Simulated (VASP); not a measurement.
# BeTe (gw) (Imm2) in VASP: further runs

Runs on BeTe (gw). Level: PBEsol. Tasks: single point.

Everything below comes from runs of VASP 6.6.1. Logs are shortened: lines on timing, memory, paths and dates and some standing lists are left out, and cuts for length are marked.

### 1 The cell of the first run

It takes space group Imm2 (No. 44, orthorhombic). The conventional cell has a = 3.924 Å, b = 3.964 Å, c = 5.627 Å, α = 90.00°, β = 90.00°, γ = 90.00°. Be (site symmetry mm2) has 4 Te at 2.42 to 2.43 Å within 3.2 Å. Within 3.2 Å of Te (site symmetry mm2) lie 4 Be at 2.42 to 2.43 Å.

### 2 Single point, PBEsol

The input, INCAR:

```
PREC = Accurate ; ENCUT = 600
EDIFF = 1E-6 ; ISMEAR = 0
SIGMA = 0.01 ; LREAL = False
LASPH = True ; NELM = 120
ALGO = Normal ; ISIF = 2
LWAVE = False ; LCHARG = False
GGA = PS ; NBANDS = 11
GGA_COMPAT = False
```

The input, KPOINTS:

```
regular mesh
0
Gamma
  4 4 4
```

The input, POSCAR:

```
BeTe
1.0
   -0.0143700082      2.7888919042      2.8133018071
    2.7888919042     -0.0143700082      2.8133018071
    2.7745218960      2.7745218960      0.0000000000
Be Te
1 1
Direct
   -0.0006746737     -0.0006746737      0.0006746737
    0.2506746737      0.2506746737      0.2493253263
```

Potentials or basis: VASP PAW PBE potentials, release 64 (Be, Te).

Command:

```
$ cat potpaw_PBE.64/Be/POTCAR potpaw_PBE.64/Te/POTCAR > POTCAR
$ mpirun -np 1 vasp_std > vasp.out
```

OUTCAR:

```text
PREC = Accurate
   ENCUT = 600
   EDIFF = 1E-6
   ISMEAR = 0
   LREAL = False
   LASPH = True
   NELM = 120
   ISIF = 2
   GGA = PS

 ion  position               nearest neighbor table
   1  0.999  0.999  0.001-   2 2.42   2 2.42   2 2.43   2 2.43
   2  0.251  0.251  0.249-   1 2.42   1 2.42   1 2.43   1 2.43

  LATTYP: Found a body centered orthorhombic cell.
 ALAT       =     3.9237664944
 B/A-ratio  =     1.0103585473
 C/A-ratio  =     1.4339802387

  Lattice vectors:

 A1 = (   0.0143700082,  -2.7888919042,  -2.8133018071)
 A2 = (  -0.0143700082,   2.7888919042,  -2.8133018071)
 A3 = (   2.7888919042,  -0.0143700082,   2.8133018071)

Analysis of symmetry for initial positions (statically):
=====================================================================
 Subroutine PRICEL returns:
 Original cell was already a primitive cell.

 Routine SETGRP: Setting up the symmetry group for a
 body centered orthorhombic supercell.

 Subroutine GETGRP returns: Found  4 space group operations
 (whereof  4 operations were pure point group operations)
 out of a pool of  8 trial point group operations.

The static configuration has the point symmetry C_2v.

Analysis of symmetry for dynamics (positions and initial velocities):
=====================================================================
 Subroutine PRICEL returns:
 Original cell was already a primitive cell.

 Routine SETGRP: Setting up the symmetry group for a
 body centered orthorhombic supercell.

 Subroutine GETGRP returns: Found  4 space group operations
 (whereof  4 operations were pure point group operations)
 out of a pool of  8 trial point group operations.

The dynamic configuration has the point symmetry C_2v.

 Subroutine INISYM returns: Found  4 space group operations
 (whereof  4 operations are pure point group operations),
 and found     1 'primitive' translations

----------------------------------------------------------------------------------------

                                     Primitive cell

  volume of cell :      43.7621

  direct lattice vectors                    reciprocal lattice vectors
    -0.014370008  2.788891904  2.813301807    -0.178363641  0.178363641  0.177727110
     2.788891904 -0.014370008  2.813301807     0.178363641 -0.178363641  0.177727110
     2.774521896  2.774521896  0.000000000     0.180211229  0.180211229 -0.177727110

  length of vectors
     3.961412830  3.961412830  3.923766494     0.308567824  0.308567824  0.310707418

  position of ions in fractional coordinates (direct lattice)
     0.999325326  0.999325326  0.000674674
     0.250674674  0.250674674  0.249325326

  ion indices of the primitive-cell ions
   primitive index   ion index
                 1           1
                 2           2

----------------------------------------------------------------------------------------

 KPOINTS: regular mesh

Automatic generation of k-mesh.
 Grid dimensions read from file:
 generate k-points for:    4    4    4

 Generating k-lattice:

  Cartesian coordinates                     Fractional coordinates (reciprocal lattice)
    -0.044590910  0.044590910  0.044431778     0.250000000  0.000000000  0.000000000
     0.044590910 -0.044590910  0.044431778     0.000000000  0.250000000  0.000000000
     0.045052807  0.045052807 -0.044431778     0.000000000  0.000000000  0.250000000

  Length of vectors
     0.077141956  0.077141956  0.077676854

  Shift w.r.t. Gamma in fractional coordinates (k-lattice)
     0.000000000  0.000000000  0.000000000

 Subroutine IBZKPT returns following result:
 ===========================================

 Found     18 irreducible k-points:

 Following reciprocal coordinates:
            Coordinates               Weight
  0.000000  0.000000  0.000000      1.000000
  0.250000  0.000000  0.000000      4.000000
  0.500000  0.000000  0.000000      2.000000
  0.250000  0.250000  0.000000      2.000000
  0.500000  0.250000  0.000000      4.000000
 -0.250000  0.250000  0.000000      2.000000
[... 10 lines left out ...]
  0.250000  0.250000  0.500000      2.000000
 -0.250000  0.250000  0.500000      2.000000
   k-points           NKPTS =     18   k-points in BZ     NKDIM =     18   number of bands    NBANDS=     11
   number of dos      NEDOS =    301   number of ions     NIONS =      2
   total plane-waves  NPLWV =  32768
   dimension x,y,z NGX =    32 NGY =   32 NGZ =   32
   dimension x,y,z NGXF=    64 NGYF=   64 NGZF=   64
   ions per type =               1   1
   NGX,Y,Z   is equivalent  to a cutoff of  13.43, 13.43, 13.56 a.u.
   NGXF,Y,Z  is equivalent  to a cutoff of  26.86, 26.86, 27.12 a.u.
 SYSTEM =  unknown system
   PREC   = accura    normal or accurate (medium, high low for compatibility)
   ISTART =      0    job   : 0-new  1-cont  2-samecut
   ICHARG =      2    charge: 1-file 2-atom 10-const
   ISPIN  =      1    spin polarized calculation?
   LNONCOLLINEAR =      F non collinear calculations
   LSORBIT =      F    spin-orbit coupling
   LASPH  =      T    aspherical Exc in radial PAW
   ENCUT  =  600.0 eV  44.10 Ry    6.64 a.u.   7.91  7.91  7.84*2*pi/ulx,y,z
   NELM   =    120;   NELMIN=  2; NELMDL= -5     # of ELM steps
   EDIFF  = 0.1E-05   stopping-criterion for ELM
   LREAL  =      F    real-space projection
   EDIFFG = 0.1E-04   stopping-criterion for IOM
   NSW    =      0    number of steps for IOM
   IBRION =     -1    ionic relax: 0-MD 1-quasi-New 2-CG
   NFREE  =      0    steps in history (QN), initial steepest desc. (CG)
   ISIF   =      2    stress and relaxation
   ISYM   =      2    0-nonsym 1-usesym 2-fastsym
   POTIM  = 0.5000    time-step for ionic-motion
   TEBEG  =    0.0;   TEEND  =   0.0 temperature during run
   PSTRESS=    0.0 pullay stress
   NELECT =       8.0000    total number of electrons
   NUPDOWN=      -1.0000    fix difference up-down
   EMIN   =  10.00;   EMAX   =-10.00  energy-range for DOS
   EFERMI =   0.00;   METHOD = LEGACY
   ISMEAR =     0;   SIGMA  =   0.01  broadening in eV -4-tet -1-fermi 0-gaus
   EFERMI_NEDOS =   21; number of points for ismear=-14 and -15
   IALGO  =     38    algorithm
   IMIX   =      4    mixing-type and parameters
     AMIX     =   0.40;   BMIX     =  1.00
     AMIX_MAG =   1.60;   BMIX_MAG =  1.00
  volume/ion in A,a.u.               =      21.88       147.66
  Fermi-wavevector in a.u.,A,eV,Ry     =   0.929121  1.755783 11.745436  0.863265
  Thomas-Fermi vector in A             =   2.055370
   LORBIT       =      0    0 simple, 1 ext, 2 COOP (PROOUT), +10 PAW based schemes
   GGA     = PS    functional components
   LHFCALC =     F    Hartree Fock is set to
   AEXX    =    0.0000 exact exchange contribution
   IVDW    =     0    specifies the selected vdW correction
   LEPSILON=     F    determine dielectric tensor
   LRPA    =     F    only Hartree local field effects (RPA)
 non-spin polarized calculation
 Gauss-broadening in eV      SIGMA  =   0.01
  energy-cutoff  :      600.00
  volume of cell :       43.76
 maximum number of plane-waves:      1468
   NGX = 15   NGY = 15   NGZ = 15

 number of electron       8.0000000 magnetization

 Free energy of the ion-electron system (eV)
  ---------------------------------------------------
  ext. energy  EPLUGINS =         0.00000000
  ---------------------------------------------------
  free energy    TOTEN  =        -8.12954778 eV

  energy without entropy =       -8.12954778  energy(sigma->0) =       -8.12954778

 E-fermi :   5.3982     XC(G=0):  -9.2709

 val. band max:        5.3178821308   @ k =   0.0000   0.0000   0.0000
 cond. band min:       7.0251036103   @ k =   0.5000  -0.0000   0.5000
 fundamental gap:      1.7072214795
 Fermi energy:         5.3982213961

 k-point     1 :       0.0000    0.0000    0.0000
  band No.  band energies     occupation
      1      -7.2119      2.00000
      2       5.2228      2.00000
      3       5.2277      2.00000
      4       5.3179      2.00000
      5       8.7686      0.00000
      6       8.8154      0.00000
      7       8.8688      0.00000
      8       9.1517      0.00000
      9      13.4678      0.00000
     10      15.4386      0.00000
     11      15.6190      0.00000

 k-point     2 :       0.2500    0.0000    0.0000
  band No.  band energies     occupation
      1      -6.6429      2.00000
      2       1.8120      2.00000
      3       4.5282      2.00000
      4       4.6296      2.00000
      5       8.5934      0.00000
      6       9.6972      0.00000
      7       9.7587      0.00000
      8      12.3155      0.00000
      9      14.1778      0.00000
     10      14.2145      0.00000
     11      14.3299      0.00000

 k-point     3 :       0.5000    0.0000    0.0000
  band No.  band energies     occupation
      1      -5.8263      2.00000
      2      -0.4648      2.00000
      3       4.0582      2.00000
      4       4.1658      2.00000
      5       8.3708      0.00000
      6       9.7724      0.00000
      7       9.8587      0.00000
      8      12.9298      0.00000
      9      16.1492      0.00000
     10      16.7229      0.00000
     11      16.8079      0.00000

 k-point     4 :       0.2500    0.2500    0.0000
  band No.  band energies     occupation
      1      -6.4498      2.00000
      2       2.2666      2.00000
      3       3.4806      2.00000
      4       3.5968      2.00000
      5       7.7880      0.00000
      6       9.5757      0.00000
      7      11.7197      0.00000
      8      11.7506      0.00000
      9      13.9405      0.00000
     10      15.9298      0.00000
     11      16.5895      0.00000
[... 155 lines left out ...]
 k-point    16 :       0.5000   -0.0000    0.5000
  band No.  band energies     occupation
      1      -5.2812      2.00000
      2       0.0248      2.00000
      3       2.4871      2.00000
      4       2.5028      2.00000
      5       7.0251      0.00000
      6       7.8035      0.00000
      7      15.0599      0.00000
      8      15.0951      0.00000
      9      16.8914      0.00000
     10      18.3730      0.00000
     11      18.6716      0.00000

 k-point    17 :       0.2500    0.2500    0.5000
  band No.  band energies     occupation
      1      -5.8642      2.00000
      2       0.7511      2.00000
      3       1.9588      2.00000
      4       4.0048      2.00000
      5       8.9466      0.00000
      6      10.7505      0.00000
      7      11.3101      0.00000
      8      11.8447      0.00000
      9      13.5473      0.00000
     10      15.2960      0.00000
     11      17.6958      0.00000

 k-point    18 :      -0.2500    0.2500    0.5000
  band No.  band energies     occupation
      1      -5.2455      2.00000
      2       0.5814      2.00000
      3       1.4050      2.00000
      4       1.9131      2.00000
      5      10.3661      0.00000
      6      10.6546      0.00000
      7      10.7331      0.00000
      8      11.4318      0.00000
      9      16.3221      0.00000
     10      17.1566      0.00000
     11      18.2442      0.00000

------------------------ aborting loop because EDIFF is reached ----------------------------------------

  FORCE on cell =-STRESS in cart. coord.  units (eV):
  Direction    XX          YY          ZZ          XY          YZ          ZX
  --------------------------------------------------------------------------------------
  -------------------------------------------------------------------------------------
  Total        0.3506091      0.3506091      0.2030295      0.1463916      0.0000000      0.0000000
  in kB       12.8361752     12.8361752      7.4331282      5.3595533      0.0000000      0.0000000
  external PRESSURE =      11.0351596 kB  Pullay stress =       0.0000000 kB

 VOLUME and BASIS-vectors are now :
 -----------------------------------------------------------------------------
  energy-cutoff  :      600.00
  volume of cell :       43.76
      direct lattice vectors                 reciprocal lattice vectors
    -0.014370008  2.788891904  2.813301807    -0.178363641  0.178363641  0.177727110
     2.788891904 -0.014370008  2.813301807     0.178363641 -0.178363641  0.177727110
     2.774521896  2.774521896  0.000000000     0.180211229  0.180211229 -0.177727110

 POSITION                                       TOTAL-FORCE (eV/Angst)
 -----------------------------------------------------------------------------------
      2.77452      2.77452      5.62281         0.000000      0.000000      0.002218
      1.38726      1.38726      1.41045        -0.000000     -0.000000     -0.002218
 -----------------------------------------------------------------------------------
    total drift:                                0.000000      0.000000     -0.000226

  FREE ENERGIE OF THE ION-ELECTRON SYSTEM (eV)
  ---------------------------------------------------
  free  energy   TOTEN  =        -8.1295477846 eV

  energy  without entropy=       -8.1295477846  energy(sigma->0) =       -8.12954778
```

It used 24 s of CPU time on 1 thread of AMD EPYC 7R13 Processor (Zen 3), with other jobs on the host.

Results:

| Quantity | Value |
| --- | --- |
| Free energy | -8.1295 eV |
| Pressure | 1.1 GPa |
| Band gap on the k mesh | 1.71 eV, indirect (least direct gap 3.45 eV) |

Forces in eV/Å, atoms in the order of the input:
```
Be   0.000  0.000  0.002
Te   0.000  0.000 -0.002
```

Levels at points of the mesh, in eV from the valence-band top:
```
           k point  band 1  band 2  band 3  band 4  band 5  band 6  band 7  band 8  band 9
(0.00, 0.00, 0.00)  -12.53   -0.10   -0.09    0.00    3.45    3.50    3.55    3.83    8.15
(0.50, 0.00, 0.00)  -11.14   -5.78   -1.26   -1.15    3.05    4.45    4.54    7.61   10.83
(0.50, 0.50, 0.00)  -10.64   -5.34   -2.82   -2.70    1.76    2.57    9.73    9.79   11.51
(0.00, 0.00, 0.50)  -11.11   -5.77   -1.28   -1.24    2.97    4.44    4.46    7.56   10.85
(0.50, 0.00, 0.50)  -10.60   -5.29   -2.83   -2.82    1.71    2.49    9.74    9.78   11.57
```

Caveat: the k points lie up to 0.49 Å⁻¹ apart; the PAW data sets were made with another functional, which shifts forces and pressure a little; spin-orbit coupling is left out, which moves the levels of the heavy elements.

(Part 1 of 2 ends here.)
